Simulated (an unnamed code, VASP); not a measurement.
## Two plane-wave programs on Cd2S5

The input INCAR:

```
SYSTEM = Cd2S5
  ALGO = Normal
  EDIFF = 1E-6
  EDIFFG = -0.025
  ENCUT = 600
  GGA = PE
  IBRION = 2
  ISIF = 3
  ISMEAR = 0
  LASPH = .TRUE.
  LCHARG = .FALSE.
  LREAL = .FALSE.
  LWAVE = .FALSE.
  NELM = 80
  NSW = 80
  PREC = Accurate
  SIGMA = 0.1
```

The input KPOINTS:

```
k-points
0
G
  4 4 2
  0 0 0
```

POSCAR

```
Cd2S5
1.0
   -3.2008775344      2.6857115475     -0.0652875245
   -3.2871851605     -2.7861642966      0.0254557780
   -0.9216119968     -0.1832715369      9.9839464122
Cd S
2 5
Direct
    0.5690340400      0.9546107523      0.8529499443
    0.0480794222      0.4386890143      0.1435633255
    0.8997577137      0.9275924718      0.2818070258
    0.1058332813      0.6678631415      0.4438895368
    0.3167569764      0.8935110682      0.5523450701
    0.0647092040      0.1177583389      0.7252544268
    0.5638293625      0.4319752129      0.0001906707
```

Input for the unnamed code:

```yaml
crystal:
  lattice:
    - [-3.2008775344, 2.6857115475, -0.0652875245]
    - [-3.2871851605, -2.7861642966, 0.025455778]
    - [-0.9216119968, -0.1832715369, 9.9839464122]
  atoms:
    - { symbol: Cd, position: [0.56903404, 0.9546107523, 0.8529499443] }
    - { symbol: Cd, position: [0.0480794222, 0.4386890143, 0.1435633255] }
    - { symbol: S, position: [0.8997577137, 0.9275924718, 0.2818070258] }
    - { symbol: S, position: [0.1058332813, 0.6678631415, 0.4438895368] }
    - { symbol: S, position: [0.3167569764, 0.8935110682, 0.5523450701] }
    - { symbol: S, position: [0.064709204, 0.1177583389, 0.7252544268] }
    - { symbol: S, position: [0.5638293625, 0.4319752129, 0.0001906707] }
basis:
  ecutwfc: 420
kpoints:
  mp_grid: { grid: [4, 4, 2] }
hamiltonian:
  xc: pbe
scf:
  occupations: { method: gaussian, width: 0.1 }
  lower_state_search: "off"
output:
  forces: true
  stress: true
  eigenvalues: true
relax:
  adjacent_minimum: "off"
  f_tol: 0.025
  max_steps: 60
  cell: { stress_tol: 0.25 }
```

Change from the starting cell: cell x1, atoms moved at random (sigma 0.05 Å) and cell strained at random (1.5 %), then relaxed without symmetry.

Alike in both runs: task relaxation of cell and atoms; functional PBE; k mesh 4 × 4 × 2; occupations gaussian, width 0.1 eV; no spin polarisation.

|  | VASP | unnamed code |
| --- | --- | --- |
| version | VASP 6.6.1 | unnamed code |
| potentials or method | VASP PAW PBE potentials, release 64 (Cd, S) | scalar-relativistic, plane waves, PAW |
| plane-wave cutoff (eV) | 600 | 420 |
| valence electrons in the cell | 54 | 70 |

|  | VASP | unnamed code | unnamed code less VASP |
| --- | --- | --- | --- |
| gap on the k mesh at the Fermi level, each at its own relaxed structure (eV) | 0.98 | 0.98 | 0.000 |
| relaxed volume (Å³/atom) | 25.91 | 25.85 | -0.068 |
| relaxed length of the cell vector where the two differ most in proportion (Å) | 4.250 | 4.235 | -0.0147 |

VASP's potentials hold 54 valence electrons a cell and the unnamed code's 70, so a difference there can come from the potentials and not from the codes.

Cost of the runs:

|  | unnamed code | VASP |
| --- | --- | --- |
| wall time | 71 s | not given |
| run on | 1 thread | 1 core |
| processor | Intel Xeon Platinum 8375C (Ice Lake) | Intel Xeon 6975P-C (Granite Rapids) |
| launch command | `dft run input.yaml --threads 1 --pin off --max-ram 2560MiB --backend cpu --events-out ev --progress --plain --runs-dir out` | `mpirun -np 1 vasp_std > vasp.out` |

Each time is that of a single run on a shared host, so it is rough. The unnamed code's time covers its whole relaxation, of 7 steps. The unnamed code was a development build.
